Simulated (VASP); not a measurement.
# BAs (m.bso) in VASP: single point with PBEsol

Aim: the single point of BAs (m.bso) with PBEsol.

Everything below comes from runs of VASP 6.6.1. Logs are shortened: lines on timing, memory, paths and dates and some standing lists are left out, and cuts for length are marked.

**1. The cell of the first run**

The cell holds a slab with vacuum, 2 atoms: a = 3.303 Å, b = 3.303 Å, c = 21.560 Å, α = 90.00°, β = 90.00°, γ = 120.00°.

**2. Single point, PBEsol, non-collinear spin, zero start, spin-orbit coupling**

Input file INCAR:

```
SYSTEM = BAs
PREC = Accurate
ENCUT = 420
EDIFF = 1E-6
ISMEAR = 0
SIGMA = 0.04
LREAL = .FALSE.
LASPH = .TRUE.
NELM = 200
ALGO = Normal
ISIF = 2
LWAVE = .FALSE.
LCHARG = .TRUE.
MAGMOM = 0 0 0 0 0 0
LORBIT = 11
LSORBIT = .TRUE.
GGA_COMPAT = .FALSE.
LORBMOM = .TRUE.
LDIPOL = .TRUE.
IDIPOL = 3
DIPOL = 0.5 0.5 0.652
GGA = PS
LVHAR = .TRUE.
LVACPOTAV = .TRUE.
NBANDS = 20
NELMDL = -8
```

Input file KPOINTS:

```
regular mesh
0
G
  12 12 1
  0 0 0
```

Input file POSCAR:

```
BAs
1.0
    3.3030850430      0.0000000000      0.0000000000
   -1.6515425215      2.8605555581      0.0000000000
    0.0000000000      0.0000000000     21.5600000000
B As
1 1
Direct
    0.3333333333      0.6666666667      0.6533370172
    0.0000000000      0.0000000000      0.6506348136
```

Potentials or basis: VASP PAW PBE potentials, release 64 (B, As).

Command:

```sh
$ cat potpaw_PBE.64/B/POTCAR potpaw_PBE.64/As/POTCAR > POTCAR
$ mpirun -np 1 vasp_ncl > vasp.out
```

OUTCAR:

```text
SYSTEM = BAs
   PREC = Accurate
   ENCUT = 420
   EDIFF = 1E-6
   ISMEAR = 0
   LREAL = .FALSE.
   LASPH = .TRUE.
   NELM = 200
   ISIF = 2
   LORBIT = 11
   LSORBIT = .TRUE.
   GGA = PS
   NELMDL = -8

 ion  position               nearest neighbor table
   1  0.333  0.667  0.653-   2 1.91   2 1.91   2 1.91
   2  0.000  0.000  0.651-   1 1.91   1 1.91   1 1.91

  LATTYP: Found a hexagonal cell.
 ALAT       =     3.3030850430
 C/A-ratio  =     6.5272312760

  Lattice vectors:

 A1 = (   3.3030850430,   0.0000000000,   0.0000000000)
 A2 = (  -1.6515425215,   2.8605555581,   0.0000000000)
 A3 = (   0.0000000000,   0.0000000000,  21.5600000000)

Analysis of symmetry for initial positions (statically):
=====================================================================
 Subroutine PRICEL returns:
 Original cell was already a primitive cell.

 Routine SETGRP: Setting up the symmetry group for a
 hexagonal supercell.

 Subroutine GETGRP returns: Found  6 space group operations
 (whereof  6 operations were pure point group operations)
 out of a pool of 24 trial point group operations.

The static configuration has the point symmetry C_3v.

Analysis of symmetry for dynamics (positions and initial velocities):
=====================================================================
 Subroutine PRICEL returns:
 Original cell was already a primitive cell.

 Routine SETGRP: Setting up the symmetry group for a
 hexagonal supercell.

 Subroutine GETGRP returns: Found  6 space group operations
 (whereof  6 operations were pure point group operations)
 out of a pool of 24 trial point group operations.

The dynamic configuration has the point symmetry C_3v.

Analysis of structural, dynamic, and magnetic symmetry:
=====================================================================
 Subroutine PRICEL returns:
 Original cell was already a primitive cell.

 Routine SETGRP: Setting up the symmetry group for a
 hexagonal supercell.

 Subroutine GETGRP returns: Found  6 space group operations
 (whereof  6 operations were pure point group operations)
 out of a pool of 24 trial point group operations.

The overall configuration has the point symmetry C_3v.

 Subroutine INISYM returns: Found  6 space group operations
 (whereof  6 operations are pure point group operations),
 and found     1 'primitive' translations

----------------------------------------------------------------------------------------

                                     Primitive cell

  volume of cell :     203.7131

  direct lattice vectors                    reciprocal lattice vectors
     3.303085043  0.000000000  0.000000000     0.302747276  0.174791221  0.000000000
    -1.651542521  2.860555558  0.000000000     0.000000000  0.349582443  0.000000000
     0.000000000  0.000000000 21.560000000     0.000000000  0.000000000  0.046382189

  length of vectors
     3.303085043  3.303085043 21.560000000     0.349582443  0.349582443  0.046382189

  position of ions in fractional coordinates (direct lattice)
     0.333333333  0.666666667  0.653337017
     0.000000000  0.000000000  0.650634814

  ion indices of the primitive-cell ions
   primitive index   ion index
                 1           1
                 2           2

----------------------------------------------------------------------------------------

 KPOINTS: regular mesh

Automatic generation of k-mesh.
 Grid dimensions read from file:
 generate k-points for:   12   12    1
[... 105 lines left out ...]

 number of electron       8.0000001 magnetization      -0.0000000     -0.0000000      0.0000000

 number of electron       8.0000001 magnetization       0.0000000     -0.0000000      0.0000000

 dipolmoment           0.000000      0.000000      0.003043 electrons x Angstroem

 Free energy of the ion-electron system (eV)
  ---------------------------------------------------
  ext. energy  EPLUGINS =         0.00000000
  ---------------------------------------------------
  free energy    TOTEN  =       -11.21489399 eV

  energy without entropy =      -11.21489399  energy(sigma->0) =      -11.21489399

 E-fermi :  -3.2208     XC(G=0):  -2.0305

 val. band max:       -3.4662166150   @ k =   0.3333   0.3333   0.0000
 cond. band min:      -2.7678786924   @ k =   0.3333   0.3333   0.0000
 fundamental gap:      0.6983379225
 Fermi energy:        -3.2207580471

 k-point     1 :       0.0000    0.0000    0.0000
  band No.  band energies     occupation
      1     -17.6644      1.00000
      2     -17.6644      1.00000
      3      -7.7173      1.00000
      4      -7.7173      1.00000
      5      -4.9675      1.00000
      6      -4.9675      1.00000
[... 541 lines left out ...]
     19       4.1230      0.00000
     20       4.2086      0.00000

 [... further k-points ...]

------------------------ aborting loop because EDIFF is reached ----------------------------------------

 vacuum level on the upper side and lower side of the slab       (xc-potential included)        -0.091        -0.119

  FORCE on cell =-STRESS in cart. coord.  units (eV):
  Direction    XX          YY          ZZ          XY          YZ          ZX
  --------------------------------------------------------------------------------------
  -------------------------------------------------------------------------------------
  Total        2.1872009      2.1872009     -0.0099791      0.0000000      0.0000000      0.0000000
  in kB       17.2020563     17.2020563     -0.0784844      0.0000000      0.0000000      0.0000000
  external PRESSURE =      11.4418761 kB  Pullay stress =       0.0000000 kB

 VOLUME and BASIS-vectors are now :
 -----------------------------------------------------------------------------
  energy-cutoff  :      420.00
  volume of cell :      203.71
      direct lattice vectors                 reciprocal lattice vectors
     3.303085043  0.000000000  0.000000000     0.302747276  0.174791221  0.000000000
    -1.651542521  2.860555558  0.000000000     0.000000000  0.349582443  0.000000000
     0.000000000  0.000000000 21.560000000     0.000000000  0.000000000  0.046382189

 POSITION                                       TOTAL-FORCE (eV/Angst)
 -----------------------------------------------------------------------------------
     -0.00000      1.90704     14.08595         0.000000      0.000000     -0.059850
      0.00000      0.00000     14.02769        -0.000000      0.000000      0.059850
 -----------------------------------------------------------------------------------
    total drift:                               -0.000000      0.000000      0.000065

  FREE ENERGIE OF THE ION-ELECTRON SYSTEM (eV)
  ---------------------------------------------------
  free  energy   TOTEN  =       -11.2148939864 eV

  energy  without entropy=      -11.2148939864  energy(sigma->0) =      -11.21489399

 vacuum level on the upper side and lower side of the slab         1.433         1.375

 orbital moment (x)

 # of ion     p       d       tot
 ----------------------------------------
  1         0.000   0.000   0.000
  2         0.000  -0.000  -0.000
 ----------------------------------------
            0.000  -0.000  -0.000

 orbital moment (y)

 # of ion     p       d       tot
 ----------------------------------------
  1         0.000   0.000   0.000
  2        -0.000  -0.000  -0.000
 ----------------------------------------
            0.000  -0.000   0.000

 orbital moment (z)

 # of ion     p       d       tot
 ----------------------------------------
  1         0.000   0.000   0.000
  2        -0.000  -0.000  -0.000
 ----------------------------------------
           -0.000  -0.000  -0.000

 Spin-Orbit-Coupling matrix elements

 Ion:    1  E_soc:     -0.0000273
 l=   1
     0.0000000    -0.0000060    -0.0000016
    -0.0000060     0.0000000    -0.0000060
    -0.0000016    -0.0000060     0.0000000
 l=   2
     0.0000000     0.0000000     0.0000000     0.0000000     0.0000000
     0.0000000     0.0000000     0.0000000     0.0000000     0.0000000
     0.0000000     0.0000000     0.0000000     0.0000000     0.0000000
     0.0000000     0.0000000     0.0000000     0.0000000     0.0000000
     0.0000000     0.0000000     0.0000000     0.0000000     0.0000000
 l=   3
     0.0000000     0.0000000     0.0000000     0.0000000     0.0000000     0.0000000     0.0000000
     0.0000000     0.0000000     0.0000000     0.0000000     0.0000000     0.0000000     0.0000000
     0.0000000     0.0000000     0.0000000     0.0000000     0.0000000     0.0000000     0.0000000
     0.0000000     0.0000000     0.0000000     0.0000000     0.0000000     0.0000000     0.0000000
     0.0000000     0.0000000     0.0000000     0.0000000     0.0000000     0.0000000     0.0000000
     0.0000000     0.0000000     0.0000000     0.0000000     0.0000000     0.0000000     0.0000000
     0.0000000     0.0000000     0.0000000     0.0000000     0.0000000     0.0000000     0.0000000

 Ion:    2  E_soc:     -0.0216396
 l=   1
     0.0000000    -0.0036900    -0.0033627
    -0.0036900     0.0000000    -0.0036900
    -0.0033627    -0.0036900     0.0000000
 l=   2
     0.0000000    -0.0000067     0.0000000    -0.0000067    -0.0000401
    -0.0000067     0.0000000    -0.0000045    -0.0000014    -0.0000067
     0.0000000    -0.0000045     0.0000000    -0.0000045     0.0000000
    -0.0000067    -0.0000014    -0.0000045     0.0000000    -0.0000067
    -0.0000401    -0.0000067     0.0000000    -0.0000067     0.0000000
 l=   3
     0.0000000     0.0000000     0.0000000     0.0000000     0.0000000     0.0000000     0.0000000
     0.0000000     0.0000000     0.0000000     0.0000000     0.0000000     0.0000000     0.0000000
     0.0000000     0.0000000     0.0000000     0.0000000     0.0000000     0.0000000     0.0000000
     0.0000000     0.0000000     0.0000000     0.0000000     0.0000000     0.0000000     0.0000000
     0.0000000     0.0000000     0.0000000     0.0000000     0.0000000     0.0000000     0.0000000
     0.0000000     0.0000000     0.0000000     0.0000000     0.0000000     0.0000000     0.0000000
     0.0000000     0.0000000     0.0000000     0.0000000     0.0000000     0.0000000     0.0000000

 total charge

# of ion       s       p       d       tot
------------------------------------------
    1        0.691   1.222   0.000   1.913
    2        1.174   1.769   0.081   3.023
--------------------------------------------------
tot          1.865   2.991   0.081   4.937

 magnetization (x)

# of ion       s       p       d       tot
------------------------------------------
    1        0.000   0.000   0.000   0.000
    2       -0.000   0.000  -0.000  -0.000
--------------------------------------------------
tot         -0.000   0.000  -0.000   0.000

 magnetization (y)

# of ion       s       p       d       tot
------------------------------------------
    1        0.000   0.000   0.000   0.000
    2        0.000   0.000   0.000   0.000
--------------------------------------------------
tot          0.000   0.000   0.000   0.000

 magnetization (z)

# of ion       s       p       d       tot
------------------------------------------
    1        0.000   0.000   0.000   0.000
    2        0.000   0.000   0.000   0.000
--------------------------------------------------
tot          0.000   0.000   0.000   0.000
```

Wall time 9.7 min (1 thread of AMD EPYC 7R13, shared host); peak memory 0.63 GiB.

What came out:

- Free energy: -11.2149 eV
- Largest force: 0.060 eV/Å
- Net moment: 0.00 μB per cell
- Valence electrons inside the program's atomic spheres: B 1.91; As 3.02
- Work function of the upper face: 4.65 eV
- Work function of the lower face: 4.60 eV

Forces on the atoms (eV/Å):
```
B    0.000  0.000 -0.060
As   0.000  0.000  0.060
```

Moments on the atoms (μB; x, y, z):
```
B   0.00 0.00 0.00
As  0.00 0.00 0.00
```

Caveat: the PAW data sets were made with another functional, which shifts forces and pressure a little.
